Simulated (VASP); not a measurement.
# ZnS (F-43m) in VASP: single point with PBE

Aim: the single point of ZnS with PBE.

Everything below comes from runs of VASP 6.6.1. Logs are shortened: lines on timing, memory, paths and dates and some standing lists are left out, and cuts for length are marked.

### Step 1. The cell of the first run

Symmetry: F-43m, No. 216, cubic system. The conventional cell has a = 5.444 Å, b = 5.444 Å, c = 5.444 Å, α = 90.00°, β = 90.00°, γ = 90.00°. Zn (site symmetry -43m) has 4 S at 2.36 Å within 3.1 Å. Within 3.1 Å of S (site symmetry -43m) lie 4 Zn at 2.36 Å.

### Step 2. Single point, PBE

File INCAR:

```
PREC     = Accurate       # precision mode
ENCUT    = 500            # plane-wave cutoff, eV
EDIFF    = 1E-6           # SCF threshold, eV
ISMEAR   = 0              # smearing method
SIGMA    = 0.02           # smearing width, eV
LREAL    = False          # projectors in reciprocal space
LASPH    = True           # aspherical terms in the spheres
NELM     = 120            # most SCF steps
ALGO     = Normal         # electronic algorithm
ISIF     = 2              # what is computed and relaxed
LWAVE    = False          # write WAVECAR
LCHARG   = False          # write CHGCAR
GGA      = PE             # functional
NBANDS   = 16             # bands
GGA_COMPAT= False
```

File KPOINTS:

```
Automatic mesh
0
Gamma
  10 10 10
```

File POSCAR:

```
ZnS
1.0
    0.0000000000      2.7218243610      2.7218243610
    2.7218243610      0.0000000000      2.7218243610
    2.7218243610      2.7218243610      0.0000000000
Zn S
1 1
Direct
    0.0000000000      0.0000000000      0.0000000000
    0.2500000000      0.2500000000      0.2500000000
```

Potentials or basis: VASP PAW PBE potentials, release 64 (Zn, S).

The run is started by

```bash
cat potpaw_PBE.64/Zn/POTCAR potpaw_PBE.64/S/POTCAR > POTCAR
mpirun -np 1 vasp_std > vasp.out
```

OUTCAR:

```text
PREC = Accurate
   ENCUT = 500
   EDIFF = 1E-6
   ISMEAR = 0
   LREAL = False
   LASPH = True
   NELM = 120
   ISIF = 2
   GGA = PE

 ion  position               nearest neighbor table
   1  0.000  0.000  0.000-   2 2.36   2 2.36   2 2.36   2 2.36
   2  0.250  0.250  0.250-   1 2.36   1 2.36   1 2.36   1 2.36

  LATTYP: Found a face centered cubic cell.
 ALAT       =     5.4436487220

  Lattice vectors:

 A1 = (   0.0000000000,   2.7218243610,   2.7218243610)
 A2 = (   2.7218243610,   0.0000000000,   2.7218243610)
 A3 = (   2.7218243610,   2.7218243610,   0.0000000000)

Analysis of symmetry for initial positions (statically):
=====================================================================
 Subroutine PRICEL returns:
 Original cell was already a primitive cell.

 Routine SETGRP: Setting up the symmetry group for a
 face centered cubic supercell.

 Subroutine GETGRP returns: Found 24 space group operations
 (whereof 24 operations were pure point group operations)
 out of a pool of 48 trial point group operations.

The static configuration has the point symmetry T_d .

Analysis of symmetry for dynamics (positions and initial velocities):
=====================================================================
 Subroutine PRICEL returns:
 Original cell was already a primitive cell.

 Routine SETGRP: Setting up the symmetry group for a
 face centered cubic supercell.

 Subroutine GETGRP returns: Found 24 space group operations
 (whereof 24 operations were pure point group operations)
 out of a pool of 48 trial point group operations.

The dynamic configuration has the point symmetry T_d .

 Subroutine INISYM returns: Found 24 space group operations
 (whereof 24 operations are pure point group operations),
 and found     1 'primitive' translations

----------------------------------------------------------------------------------------

                                     Primitive cell

  volume of cell :      40.3283

  direct lattice vectors                    reciprocal lattice vectors
     0.000000000  2.721824361  2.721824361    -0.183700318  0.183700318  0.183700318
     2.721824361  0.000000000  2.721824361     0.183700318 -0.183700318  0.183700318
     2.721824361  2.721824361  0.000000000     0.183700318  0.183700318 -0.183700318

  length of vectors
     3.849240926  3.849240926  3.849240926     0.318178284  0.318178284  0.318178284

  position of ions in fractional coordinates (direct lattice)
     0.000000000  0.000000000  0.000000000
     0.250000000  0.250000000  0.250000000

  ion indices of the primitive-cell ions
   primitive index   ion index
                 1           1
                 2           2

----------------------------------------------------------------------------------------

 KPOINTS: Automatic mesh

Automatic generation of k-mesh.
 Grid dimensions read from file:
 generate k-points for:   10   10   10

 Generating k-lattice:

  Cartesian coordinates                     Fractional coordinates (reciprocal lattice)
    -0.018370032  0.018370032  0.018370032     0.100000000  0.000000000  0.000000000
     0.018370032 -0.018370032  0.018370032     0.000000000  0.100000000  0.000000000
     0.018370032  0.018370032 -0.018370032     0.000000000  0.000000000  0.100000000

  Length of vectors
     0.031817828  0.031817828  0.031817828

  Shift w.r.t. Gamma in fractional coordinates (k-lattice)
     0.000000000  0.000000000  0.000000000

 Subroutine IBZKPT returns following result:
 ===========================================

 Found     47 irreducible k-points:

 Following reciprocal coordinates:
            Coordinates               Weight
  0.000000  0.000000  0.000000      1.000000
  0.100000  0.000000  0.000000      8.000000
  0.200000  0.000000  0.000000      8.000000
  0.300000  0.000000  0.000000      8.000000
  0.400000  0.000000  0.000000      8.000000
  0.500000  0.000000  0.000000      4.000000
[... 16 lines left out ...]
  0.300000  0.300000  0.000000      6.000000
  0.400000  0.300000  0.000000     24.000000
 [... further k-points ...]
   k-points           NKPTS =     47   k-points in BZ     NKDIM =     47   number of bands    NBANDS=     16
   number of dos      NEDOS =    301   number of ions     NIONS =      2
   total plane-waves  NPLWV =  21952
   dimension x,y,z NGX =    28 NGY =   28 NGZ =   28
   dimension x,y,z NGXF=    56 NGYF=   56 NGZF=   56
   ions per type =               1   1
   NGX,Y,Z   is equivalent  to a cutoff of  12.09, 12.09, 12.09 a.u.
   NGXF,Y,Z  is equivalent  to a cutoff of  24.19, 24.19, 24.19 a.u.
 SYSTEM =  unknown system
   PREC   = accura    normal or accurate (medium, high low for compatibility)
   ISTART =      0    job   : 0-new  1-cont  2-samecut
   ICHARG =      2    charge: 1-file 2-atom 10-const
   ISPIN  =      1    spin polarized calculation?
   LNONCOLLINEAR =      F non collinear calculations
   LSORBIT =      F    spin-orbit coupling
   LASPH  =      T    aspherical Exc in radial PAW
   ENCUT  =  500.0 eV  36.75 Ry    6.06 a.u.   7.02  7.02  7.02*2*pi/ulx,y,z
   NELM   =    120;   NELMIN=  2; NELMDL= -5     # of ELM steps
   EDIFF  = 0.1E-05   stopping-criterion for ELM
   LREAL  =      F    real-space projection
   EDIFFG = 0.1E-04   stopping-criterion for IOM
   NSW    =      0    number of steps for IOM
   IBRION =     -1    ionic relax: 0-MD 1-quasi-New 2-CG
   NFREE  =      0    steps in history (QN), initial steepest desc. (CG)
   ISIF   =      2    stress and relaxation
   ISYM   =      2    0-nonsym 1-usesym 2-fastsym
   POTIM  = 0.5000    time-step for ionic-motion
   TEBEG  =    0.0;   TEEND  =   0.0 temperature during run
   PSTRESS=    0.0 pullay stress
   NELECT =      18.0000    total number of electrons
   NUPDOWN=      -1.0000    fix difference up-down
   EMIN   =  10.00;   EMAX   =-10.00  energy-range for DOS
   EFERMI =   0.00;   METHOD = LEGACY
   ISMEAR =     0;   SIGMA  =   0.02  broadening in eV -4-tet -1-fermi 0-gaus
   EFERMI_NEDOS =   21; number of points for ismear=-14 and -15
   IALGO  =     38    algorithm
   IMIX   =      4    mixing-type and parameters
     AMIX     =   0.40;   BMIX     =  1.00
     AMIX_MAG =   1.60;   BMIX_MAG =  1.00
  volume/ion in A,a.u.               =      20.16       136.07
  Fermi-wavevector in a.u.,A,eV,Ry     =   1.251110  2.364255 21.296883  1.565277
  Thomas-Fermi vector in A             =   2.385073
   LORBIT       =      0    0 simple, 1 ext, 2 COOP (PROOUT), +10 PAW based schemes
   GGA     = PE    functional components
   LHFCALC =     F    Hartree Fock is set to
   AEXX    =    0.0000 exact exchange contribution
   IVDW    =     0    specifies the selected vdW correction
   LEPSILON=     F    determine dielectric tensor
   LRPA    =     F    only Hartree local field effects (RPA)
 non-spin polarized calculation
 Gauss-broadening in eV      SIGMA  =   0.02
  energy-cutoff  :      500.00
  volume of cell :       40.33
 maximum number of plane-waves:      1034
   NGX = 13   NGY = 13   NGZ = 13

 number of electron      17.9999988 magnetization

 Free energy of the ion-electron system (eV)
  ---------------------------------------------------
  ext. energy  EPLUGINS =         0.00000000
  ---------------------------------------------------
  free energy    TOTEN  =        -6.85235279 eV

  energy without entropy =       -6.85235279  energy(sigma->0) =       -6.85235279

 E-fermi :   2.0472     XC(G=0):  -9.5275

 val. band max:        1.9051217228   @ k =   0.0000   0.0000   0.0000
 cond. band min:       3.9233131597   @ k =   0.0000   0.0000   0.0000
 fundamental gap:      2.0181914369
 Fermi energy:         2.0472159095

 k-point     1 :       0.0000    0.0000    0.0000
  band No.  band energies     occupation
      1     -11.0849      2.00000
      2      -4.3497      2.00000
      3      -4.3497      2.00000
      4      -4.3497      2.00000
      5      -3.8772      2.00000
      6      -3.8772      2.00000
[... 8 lines left out ...]
     15      13.6419      0.00000
     16      13.6526      0.00000

 k-point     2 :       0.1000    0.0000    0.0000
  band No.  band energies     occupation
      1     -11.0122      2.00000
      2      -4.3486      2.00000
      3      -4.3366      2.00000
      4      -4.3366      2.00000
      5      -3.8784      2.00000
      6      -3.8784      2.00000
[... 8 lines left out ...]
     15      13.2071      0.00000
     16      14.2392      0.00000

 k-point     3 :       0.2000    0.0000    0.0000
  band No.  band energies     occupation
      1     -10.8119      2.00000
      2      -4.3278      2.00000
      3      -4.3040      2.00000
      4      -4.3040      2.00000
      5      -3.8784      2.00000
      6      -3.8784      2.00000
[... 8 lines left out ...]
     15      12.7949      0.00000
     16      14.3588      0.00000

 k-point     4 :       0.3000    0.0000    0.0000
  band No.  band energies     occupation
      1     -10.5407      2.00000
      2      -4.2692      2.00000
      3      -4.2692      2.00000
      4      -4.2369      2.00000
      5      -3.8705      2.00000
      6      -3.8705      2.00000
[... 8 lines left out ...]
     15      13.1508      0.00000
     16      13.8044      0.00000

 k-point     5 :       0.4000    0.0000    0.0000
  band No.  band energies     occupation
      1     -10.2974      2.00000
      2      -4.2468      2.00000
      3      -4.2468      2.00000
      4      -4.0020      2.00000
      5      -3.8563      2.00000
      6      -3.8562      2.00000
[... 8 lines left out ...]
     15      14.2672      0.00000
     16      14.2672      0.00000

 k-point     6 :       0.5000    0.0000    0.0000
  band No.  band energies     occupation
      1     -10.1976      2.00000
      2      -4.2399      2.00000
      3      -4.2399      2.00000
      4      -3.8486      2.00000
      5      -3.8486      2.00000
      6      -3.6818      2.00000
[... 8 lines left out ...]
     15      15.2557      0.00000
     16      15.2557      0.00000
[... 267 lines left out ...]
 k-point    21 :      -0.3000    0.2000    0.0000
  band No.  band energies     occupation
      1     -10.2198      2.00000
      2      -4.2318      2.00000
      3      -4.2045      2.00000
      4      -4.0500      2.00000
      5      -3.8865      2.00000
      6      -3.8161      2.00000
[... 8 lines left out ...]
     15      14.9978      0.00000
     16      16.2559      0.00000

 k-point    22 :      -0.2000    0.2000    0.0000
  band No.  band energies     occupation
      1     -10.4489      2.00000
      2      -4.2498      2.00000
      3      -4.2463      2.00000
      4      -4.2226      2.00000
      5      -3.8972      2.00000
      6      -3.8414      2.00000
[... 8 lines left out ...]
     15      14.6980      0.00000
     16      16.3745      0.00000

 k-point    23 :       0.3000    0.3000    0.0000
  band No.  band energies     occupation
      1     -10.3585      2.00000
      2      -4.3856      2.00000
      3      -4.1585      2.00000
      4      -4.1585      2.00000
      5      -3.9044      2.00000
      6      -3.8308      2.00000
[... 8 lines left out ...]
     15      14.7071      0.00000
     16      18.3951      0.00000

 k-point    24 :       0.4000    0.3000    0.0000
  band No.  band energies     occupation
      1     -10.1662      2.00000
      2      -4.3505      2.00000
      3      -4.1160      2.00000
      4      -4.1063      2.00000
      5      -3.8506      2.00000
      6      -3.8235      2.00000
[... 8 lines left out ...]
     15      15.2344      0.00000
     16      17.6069      0.00000

 [... further k-points ...]

------------------------ aborting loop because EDIFF is reached ----------------------------------------

  FORCE on cell =-STRESS in cart. coord.  units (eV):
  Direction    XX          YY          ZZ          XY          YZ          ZX
  --------------------------------------------------------------------------------------
  -------------------------------------------------------------------------------------
  Total        0.0348582      0.0348582      0.0348582      0.0000000     -0.0000000     -0.0000000
  in kB        1.3848597      1.3848597      1.3848597      0.0000000     -0.0000000     -0.0000000
  external PRESSURE =       1.3848597 kB  Pullay stress =       0.0000000 kB

 VOLUME and BASIS-vectors are now :
 -----------------------------------------------------------------------------
  energy-cutoff  :      500.00
  volume of cell :       40.33
      direct lattice vectors                 reciprocal lattice vectors
     0.000000000  2.721824361  2.721824361    -0.183700318  0.183700318  0.183700318
     2.721824361  0.000000000  2.721824361     0.183700318 -0.183700318  0.183700318
     2.721824361  2.721824361  0.000000000     0.183700318  0.183700318 -0.183700318

 POSITION                                       TOTAL-FORCE (eV/Angst)
 -----------------------------------------------------------------------------------
      0.00000      0.00000      0.00000        -0.000000     -0.000000     -0.000000
      1.36091      1.36091      1.36091         0.000000      0.000000      0.000000
 -----------------------------------------------------------------------------------
    total drift:                                0.000000      0.000000      0.000000

  FREE ENERGIE OF THE ION-ELECTRON SYSTEM (eV)
  ---------------------------------------------------
  free  energy   TOTEN  =        -6.8523527935 eV

  energy  without entropy=       -6.8523527935  energy(sigma->0) =       -6.85235279
```

It took 19 s on 1 thread of Intel Xeon 8481C, shared host; peak memory 0.17 GiB.

Results:

```
Free energy            : -6.8524 eV
Pressure               : 0.1 GPa
Band gap on the k mesh : 2.02 eV
```
